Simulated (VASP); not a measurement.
# P (Im-3m) in VASP: notebook, part 2 of 2

VASP 6.6.1. The steps go on from the part before.

### Step 4. Relaxation of cell and atoms, PBEsol+D4, target pressure 300 GPa, at which the enthalpy is minimised

This run uses another cell than the first one, of 6.84 Å³/atom.

The input, INCAR:

```
SYSTEM = P
  ALGO = Normal
  EDIFF = 1E-7
  EDIFFG = -0.004
  ENCUT = 500
  GGA = PS
  GGA_COMPAT = .False.
  IBRION = 2
  ISIF = 3
  ISMEAR = 0
  IVDW = 13
  LASPH = .True.
  LCHARG = .False.
  LREAL = .False.
  LWAVE = .False.
  NELM = 120
  NELMIN = 4
  NSW = 70
  PREC = Accurate
  PSTRESS = 3000.0
  SIGMA = 0.1
```

The input, KPOINTS:

```
k-points
0
Gamma
  24 24 24
  0 0 0
```

The input, POSCAR:

```
P
1.0
   -1.1960999769      1.1960999769      1.1960999769
    1.1960999769     -1.1960999769      1.1960999769
    1.1960999769      1.1960999769     -1.1960999769
P
1
Direct
    0.0000000000      0.0000000000      0.0000000000
```

Potentials or basis: VASP PAW PBE potentials, release 64 (P).

On the command line:

```sh
$ cat potpaw_PBE.64/P/POTCAR > POTCAR
$ mpirun -np 1 vasp_std > vasp.out
```

OUTCAR:

```text
SYSTEM = P
   EDIFF = 1E-7
   EDIFFG = -0.004
   ENCUT = 500
   GGA = PS
   IBRION = 2
   ISIF = 3
   ISMEAR = 0
   IVDW = 13
   LASPH = .True.
   LREAL = .False.
   NELM = 120
   NELMIN = 4
   NSW = 70
   PREC = Accurate
   PSTRESS = 3000.0

 ion  position               nearest neighbor table
   1  0.000  0.000  0.000-

  LATTYP: Found a body centered cubic cell.
 ALAT       =     2.3921999538

  Lattice vectors:

 A1 = (  -1.1960999769,   1.1960999769,   1.1960999769)
 A2 = (   1.1960999769,  -1.1960999769,   1.1960999769)
 A3 = (   1.1960999769,   1.1960999769,  -1.1960999769)

Analysis of symmetry for initial positions (statically):
=====================================================================
 Subroutine PRICEL returns:
 Original cell was already a primitive cell.

 Routine SETGRP: Setting up the symmetry group for a
 body centered cubic supercell.

 Subroutine GETGRP returns: Found 48 space group operations
 (whereof 48 operations were pure point group operations)
 out of a pool of 48 trial point group operations.

The static configuration has the point symmetry O_h .

Analysis of symmetry for dynamics (positions and initial velocities):
=====================================================================
 Subroutine PRICEL returns:
 Original cell was already a primitive cell.

 Routine SETGRP: Setting up the symmetry group for a
 body centered cubic supercell.

 Subroutine GETGRP returns: Found 48 space group operations
 (whereof 48 operations were pure point group operations)
 out of a pool of 48 trial point group operations.

The dynamic configuration has the point symmetry O_h .

 Subroutine INISYM returns: Found 48 space group operations
 (whereof 48 operations are pure point group operations),
 and found     1 'primitive' translations

----------------------------------------------------------------------------------------

                                     Primitive cell

  volume of cell :       6.8448

  direct lattice vectors                    reciprocal lattice vectors
    -1.196099977  1.196099977  1.196099977     0.000000000  0.418025257  0.418025257
     1.196099977 -1.196099977  1.196099977     0.418025257  0.000000000  0.418025257
     1.196099977  1.196099977 -1.196099977     0.418025257  0.418025257  0.000000000

  length of vectors
     2.071705931  2.071705931  2.071705931     0.591176988  0.591176988  0.591176988

  position of ions in fractional coordinates (direct lattice)
     0.000000000  0.000000000  0.000000000

  ion indices of the primitive-cell ions
   primitive index   ion index
                 1           1

----------------------------------------------------------------------------------------

 KPOINTS: k-points

Automatic generation of k-mesh.
 Grid dimensions read from file:
 generate k-points for:   24   24   24

 Generating k-lattice:

  Cartesian coordinates                     Fractional coordinates (reciprocal lattice)
     0.000000000  0.017417719  0.017417719     0.041666667  0.000000000  0.000000000
     0.017417719  0.000000000  0.017417719     0.000000000  0.041666667  0.000000000
     0.017417719  0.017417719  0.000000000     0.000000000  0.000000000  0.041666667

  Length of vectors
     0.024632374  0.024632374  0.024632374

  Shift w.r.t. Gamma in fractional coordinates (k-lattice)
     0.000000000  0.000000000  0.000000000

 Subroutine IBZKPT returns following result:
 ===========================================

 Found    413 irreducible k-points:

 Following reciprocal coordinates:
            Coordinates               Weight
  0.000000  0.000000  0.000000      1.000000
  0.041667  0.000000  0.000000     12.000000
  0.083333  0.000000  0.000000     12.000000
  0.125000  0.000000  0.000000     12.000000
  0.166667  0.000000  0.000000     12.000000
  0.208333  0.000000  0.000000     12.000000
[... 16 lines left out ...]
  0.416667  0.041667  0.000000     48.000000
  0.458333  0.041667  0.000000     48.000000
 [... further k-points ...]
   k-points           NKPTS =    413   k-points in BZ     NKDIM =    413   number of bands    NBANDS=      6
   number of dos      NEDOS =    301   number of ions     NIONS =      1
   total plane-waves  NPLWV =   4096
   dimension x,y,z NGX =    16 NGY =   16 NGZ =   16
   dimension x,y,z NGXF=    32 NGYF=   32 NGZF=   32
   ions per type =               1
   NGX,Y,Z   is equivalent  to a cutoff of  12.84, 12.84, 12.84 a.u.
   NGXF,Y,Z  is equivalent  to a cutoff of  25.68, 25.68, 25.68 a.u.
 SYSTEM =  P
   PREC   = accura    normal or accurate (medium, high low for compatibility)
   ISTART =      0    job   : 0-new  1-cont  2-samecut
   ICHARG =      2    charge: 1-file 2-atom 10-const
   ISPIN  =      1    spin polarized calculation?
   LNONCOLLINEAR =      F non collinear calculations
   LSORBIT =      F    spin-orbit coupling
   LASPH  =      T    aspherical Exc in radial PAW
   ENCUT  =  500.0 eV  36.75 Ry    6.06 a.u.   3.78  3.78  3.78*2*pi/ulx,y,z
   NELM   =    120;   NELMIN=  4; NELMDL= -5     # of ELM steps
   EDIFF  = 0.1E-06   stopping-criterion for ELM
   LREAL  =      F    real-space projection
   EDIFFG = -.4E-02   stopping-criterion for IOM
   NSW    =     70    number of steps for IOM
   IBRION =      2    ionic relax: 0-MD 1-quasi-New 2-CG
   NFREE  =      1    steps in history (QN), initial steepest desc. (CG)
   ISIF   =      3    stress and relaxation
   ISYM   =      2    0-nonsym 1-usesym 2-fastsym
   POTIM  = 0.5000    time-step for ionic-motion
   TEBEG  =    0.0;   TEEND  =   0.0 temperature during run
   PSTRESS= 3000.0 pullay stress
   NELECT =       5.0000    total number of electrons
   NUPDOWN=      -1.0000    fix difference up-down
   EMIN   =  10.00;   EMAX   =-10.00  energy-range for DOS
   EFERMI =   0.00;   METHOD = LEGACY
   ISMEAR =     0;   SIGMA  =   0.10  broadening in eV -4-tet -1-fermi 0-gaus
   EFERMI_NEDOS =   21; number of points for ismear=-14 and -15
   IALGO  =     38    algorithm
   IMIX   =      4    mixing-type and parameters
     AMIX     =   0.40;   BMIX     =  1.00
     AMIX_MAG =   1.60;   BMIX_MAG =  1.00
  volume/ion in A,a.u.               =       6.84        46.19
  Fermi-wavevector in a.u.,A,eV,Ry     =   1.474384  2.786182 29.576466  2.173809
  Thomas-Fermi vector in A             =   2.589162
   LORBIT       =      0    0 simple, 1 ext, 2 COOP (PROOUT), +10 PAW based schemes
   GGA     = PS    functional components
   LHFCALC =     F    Hartree Fock is set to
   AEXX    =    0.0000 exact exchange contribution
   IVDW    =    13    specifies the selected vdW correction
   LEPSILON=     F    determine dielectric tensor
   LRPA    =     F    only Hartree local field effects (RPA)
 conjugate gradient relaxation of ions
 non-spin polarized calculation
 Gauss-broadening in eV      SIGMA  =   0.10
  energy-cutoff  :      500.00
  volume of cell :        6.84
 maximum number of plane-waves:       188
   NGX =  7   NGY =  7   NGZ =  7

--------------------------------------- Ionic step        1  -------------------------------------------

 number of electron       4.9999999 magnetization

 Free energy of the ion-electron system (eV)
  ---------------------------------------------------
  ext. energy  EPLUGINS =         0.00000000
  ---------------------------------------------------
  free energy    TOTEN  =        -1.58348540 eV

  energy without entropy =       -1.58209202  energy(sigma->0) =       -1.58278871

------------------------ aborting loop because EDIFF is reached ----------------------------------------

  DFT-D4 for vdW energy calculation

  Edisp (eV):   -0.54604
[... 73 lines left out ...]
--------------------------------------- Ionic step        3  -------------------------------------------

 number of electron       4.9999999 magnetization

 Free energy of the ion-electron system (eV)
  ---------------------------------------------------
  ext. energy  EPLUGINS =         0.00000000
  ---------------------------------------------------
  free energy    TOTEN  =        -1.56948129 eV

  energy without entropy =       -1.56809229  energy(sigma->0) =       -1.56878679

 E-fermi :  24.0640     XC(G=0): -15.0303

 val. band max:       24.0595054098   @ k =  -0.3750   0.4583   0.0833
 cond. band min:      24.0695866439   @ k =  -0.4583   0.5000   0.4167
 fundamental gap:      0.0100812341
 Fermi energy:        24.0639636856

 k-point     1 :       0.0000    0.0000    0.0000
  band No.  band energies     occupation
      1      -2.5362      2.00000
      2      38.5497      0.00000
      3      38.5497      0.00000
      4      38.5497      0.00000
      5      42.3044      0.00000
      6      42.3044      0.00000
[... 199 lines left out ...]
 k-point    24 :       0.4583    0.0417    0.0000
  band No.  band energies     occupation
      1       8.3879      2.00000
      2      10.9583      2.00000
      3      28.8589      0.00000
      4      30.8735      0.00000
      5      34.8068      0.00000
      6      37.9227      0.00000

 [... further k-points ...]

------------------------ aborting loop because EDIFF is reached ----------------------------------------

  DFT-D4 for vdW energy calculation

  Edisp (eV):   -0.54649
[... 28 lines left out ...]
  energy  without entropy=       -2.1145812603  energy(sigma->0) =       -2.11527576

  enthalpy is  TOTEN    =        10.6870611751 eV   P V=       12.8030314264

 reached required accuracy - stopping structural energy minimisation
```

It took 21 s on 1 thread of Intel Xeon 8481C, shared host; peak memory 0.12 GiB.

Results:

| Quantity | Value |
| --- | --- |
| Free energy | -2.1160 eV |
| Relaxed volume | 6.84 Å³/atom |
| Relaxed cell | a = 2.071 Å, b = 2.071 Å, c = 2.071 Å, α = 109.47°, β = 109.47°, γ = 109.47° |
| Space group after relaxing (to 0.1 Å) | Im-3m (No. 229) |
| Energy change on relaxing (the run minimises the enthalpy) | +13.6 meV/atom |
| Ionic steps | 3 |
| Pressure after relaxing | 300.0 GPa |
| Band gap on the k mesh | zero (an odd number of electrons rules out a gap without spin polarisation) |
| Dispersion energy per atom | -0.546 eV |

The path:
| step | energy change (eV) | largest force (eV/Å) | pressure (GPa) | volume (Å³) |
| --- | --- | --- | --- | --- |
| 1 | 0.0000 | 0.0000 | 298.89 | 6.84 |
| 2 | 0.0882 | 0.0000 | 306.30 | 6.80 |
| 3 | 0.0136 | 0.0000 | 300.03 | 6.84 |

Final structure:
```
P
1.0
    -1.19568    1.19568    1.19568
     1.19568   -1.19568    1.19568
     1.19568    1.19568   -1.19568
P
1
Direct
  0.00000 0.00000 0.00000
```

Levels at points of the mesh, in eV from the Fermi level:
| k point | band 1 | band 2 | band 3 | band 4 | band 5 | band 6 |
| --- | --- | --- | --- | --- | --- | --- |
| (0.00, 0.00, 0.00) | -26.60 | 14.49 | 14.49 | 14.49 | 18.24 | 18.24 |
| (0.50, 0.00, 0.00) | -15.30 | -13.64 | 6.06 | 6.61 | 10.16 | 13.14 |
| (0.50, 0.50, 0.50) | -4.46 | -4.46 | -4.46 | -2.76 | -2.76 | 5.00 |

Caveat: the cell is relaxed towards a set pressure, so the run minimises the enthalpy, not the energy; the PAW data sets were made with another functional, which shifts forces and pressure a little; an odd number of electrons without spin polarisation forces a metal; a magnetic or distorted state may lie lower.

### Step 5. Relaxation of cell and atoms, PBEsol+D4, target pressure 200 GPa, at which the enthalpy is minimised

The input, INCAR:

```
SYSTEM = P
PREC = Accurate ; ENCUT = 500
EDIFF = 1E-7 ; ISMEAR = 0
SIGMA = 0.1 ; LREAL = .False.
LASPH = .True. ; NELM = 120
ALGO = Normal ; ISIF = 3
LWAVE = .False. ; LCHARG = .False.
GGA = PS ; IVDW = 13
IBRION = 2 ; NSW = 100
EDIFFG = -0.002 ; PSTRESS = 2000.0
GGA_COMPAT = .False. ; NELMIN = 4
```

The input, KPOINTS:

```
Automatic mesh
0
Gamma
  24 24 24
  0 0 0
```

The input, POSCAR:

```
P
1.0
   -1.2408014864      1.2408014864      1.2408014864
    1.2408014864     -1.2408014864      1.2408014864
    1.2408014864      1.2408014864     -1.2408014864
P
1
Direct
    0.0000000000      0.0000000000      0.0000000000
```

On the command line:

```sh
$ cat potpaw_PBE.64/P/POTCAR > POTCAR
$ mpirun -np 1 vasp_std > vasp.out
```

Wall time 20 s (1 thread of Intel Xeon (Emerald Rapids), shared host); peak memory 0.12 GiB.

Results (log left out):

| Item | Value |
| --- | --- |
| Free energy | -3.3360 eV |
| Relaxed volume | 7.63 Å³/atom |
| Relaxed cell | a = 2.148 Å, b = 2.148 Å, c = 2.148 Å, α = 109.47°, β = 109.47°, γ = 109.47° |
| Space group after relaxing (to 0.1 Å) | Im-3m (No. 229) |
| Energy change on relaxing (the run minimises the enthalpy) | +15.4 meV/atom |
| Ionic steps | 3 |
| Pressure after relaxing | 200.0 GPa |
| Band gap on the k mesh | zero (an odd number of electrons rules out a gap without spin polarisation) |
| Dispersion energy per atom | -0.501 eV |

The path:
| step | energy change (eV) | largest force (eV/Å) | pressure (GPa) | volume (Å³) |
| --- | --- | --- | --- | --- |
| 1 | 0.0000 | 0.0000 | 198.74 | 7.64 |
| 2 | 0.0839 | 0.0000 | 205.64 | 7.57 |
| 3 | 0.0154 | 0.0000 | 200.00 | 7.63 |

Final structure:
```
P
1.0
    -1.24013    1.24013    1.24013
     1.24013   -1.24013    1.24013
     1.24013    1.24013   -1.24013
P
1
Direct
  0.00000 0.00000 0.00000
```

Levels at points of the mesh, in eV from the Fermi level:
| k point | band 1 | band 2 | band 3 | band 4 | band 5 | band 6 |
| --- | --- | --- | --- | --- | --- | --- |
| (0.00, 0.00, 0.00) | -24.86 | 13.96 | 13.96 | 13.96 | 15.89 | 15.89 |
| (0.50, 0.00, 0.00) | -14.08 | -12.96 | 5.65 | 6.25 | 9.27 | 12.01 |
| (0.50, 0.50, 0.50) | -4.28 | -4.28 | -4.28 | -1.86 | -1.86 | 2.95 |

Caveat: the cell is relaxed towards a set pressure, so the run minimises the enthalpy, not the energy; the PAW data sets were made with another functional, which shifts forces and pressure a little; an odd number of electrons without spin polarisation forces a metal; a magnetic or distorted state may lie lower.

### Step 6. Summary

```csv
cell,gap on the mesh (eV),pressure (GPa)
"relaxed to 300 GPa from a = 2.148 Å, angles 109.5°, 1 atom",none,300.0
"relaxed to 48 GPa from a = 2.239 Å, angles 109.5°, 1 atom",none,48.0
"relaxed to 300 GPa from a = 2.072 Å, angles 109.5°, 1 atom",none,300.0
"relaxed to 200 GPa from a = 2.149 Å, angles 109.5°, 1 atom",none,200.0
```

Alike in all rows: task relaxation of cell and atoms; level PBEsol+D4; potentials or basis VASP PAW PBE potentials, release 64 (P); no spin polarisation; k mesh 24 × 24 × 24; cutoff (eV) 500; smearing gaussian 0.1 eV.

Caveats: the cell is relaxed towards a set pressure, so the run minimises the enthalpy, not the energy; the PAW data sets were made with another functional, which shifts forces and pressure a little; an odd number of electrons without spin polarisation forces a metal; a magnetic or distorted state may lie lower; the volume moved by over 15 % at a fixed basis, so the end points are rough (at least some runs).

Absolute energies hang on the potentials; compare differences alone.

The gap in the log of VASP goes by the Fermi energy; the results here count the filled bands.